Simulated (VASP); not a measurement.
Set up this calculation in VASP 6.6.1, as the native input.

| Quantity | Value |
| --- | --- |
| Task | relaxation of the atoms |
| Functional | PBE |
| Dispersion | D3(BJ) |
| Potentials or basis | VASP PAW PBE potentials, release 64 (Ti_sv, O, Si) |
| Cutoff | 520 eV |
| k mesh | 2 × 2 × 2 |
| Occupations | fermi-dirac, width 0.05 eV |
| Spin | no spin polarisation |
| Dipole correction | no |
| Further INCAR settings | LREAL = Auto; ALGO = Normal; EDIFF = 1e-06; IBRION = 2; EDIFFG = -0.08; NSW = 45 |

The structure of Ti8SiO16 (a cell with a defect) lies in POSCAR:

```
Ti8SiO16
1.0
   -4.5922000000     -4.5922000000      0.0000000000
    4.5922000000     -4.5922000000      0.0000000000
    0.0000000000      0.0000000000      5.9148000000
Ti O Si
8 16 1
Direct
    0.5000000000      0.5000000000      0.0000000000
    0.0000000000      0.5000000000      0.2500000000
    0.5000000000      0.5000000000      0.5000000000
    0.0000000000      0.5000000000      0.7500000000
    0.0000000000      0.0000000000      0.0000000000
    0.5000000000      0.0000000000      0.2500000000
    0.0000000000      0.0000000000      0.5000000000
    0.5000000000      0.0000000000      0.7500000000
    0.1950400000      0.5000000000      0.0000000000
    0.0000000000      0.1950400000      0.2500000000
    0.8049600000      0.5000000000      0.0000000000
    0.0000000000      0.8049600000      0.2500000000
    0.1950400000      0.5000000000      0.5000000000
    0.0000000000      0.1950400000      0.7500000000
    0.8049600000      0.5000000000      0.5000000000
    0.0000000000      0.8049600000      0.7500000000
    0.6950400000      0.0000000000      0.0000000000
    0.5000000000      0.6950400000      0.2500000000
    0.3049600000      0.0000000000      0.0000000000
    0.5000000000      0.3049600000      0.2500000000
    0.6950400000      0.0000000000      0.5000000000
    0.5000000000      0.6950400000      0.7500000000
    0.3049600000      0.0000000000      0.5000000000
    0.5000000000      0.3049600000      0.7500000000
    0.2457101000      0.2549970000      0.8686002000
```

The input as run:

INCAR

```
SYSTEM = Ti8SiO16
PREC = Accurate
ENCUT = 520
EDIFF = 1E-6
ISMEAR = -1
SIGMA = 0.05
LREAL = Auto
LASPH = .TRUE.
NELM = 80
ALGO = Normal
ISIF = 2
LWAVE = .FALSE.
LCHARG = .FALSE.
GGA = PE
IVDW = 12
IBRION = 2
NSW = 45
EDIFFG = -0.08
KPAR = 2
```

KPOINTS

```
regular mesh
0
G
  2 2 2
  0 0 0
```

Potentials or basis: VASP PAW PBE potentials, release 64 (Ti_sv, O, Si).

The run is started by

```console
$ cat potpaw_PBE.64/Ti_sv/POTCAR potpaw_PBE.64/O/POTCAR potpaw_PBE.64/Si/POTCAR > POTCAR
$ mpirun -np 2 vasp_std > vasp.out
```

Results of the run:

* Energy gained by relaxing: 200.1 meV/atom
* Ionic steps: 32
* Pressure after relaxing: 14.2 GPa
* Largest force after relaxing: 0.061 eV/Å
* Band gap on the k mesh: zero (bands 98 and 99 overlap by 0.43 eV)
* Dispersion energy per atom: -0.271 eV

Caveat: the k points lie up to 0.53 Å⁻¹ apart; semilocal functionals often make such compounds metallic where correlation or magnetic order opens a gap, which also shifts bond lengths; the relaxation stopped at a loose force limit of 0.08 eV/Å, so its end isn't a converged minimum.

It took 89 min on 2 MPI ranks on Intel(R) Xeon(R) Platinum 8488C (Sapphire Rapids) (shared host), peak memory 0.44 GiB a rank.
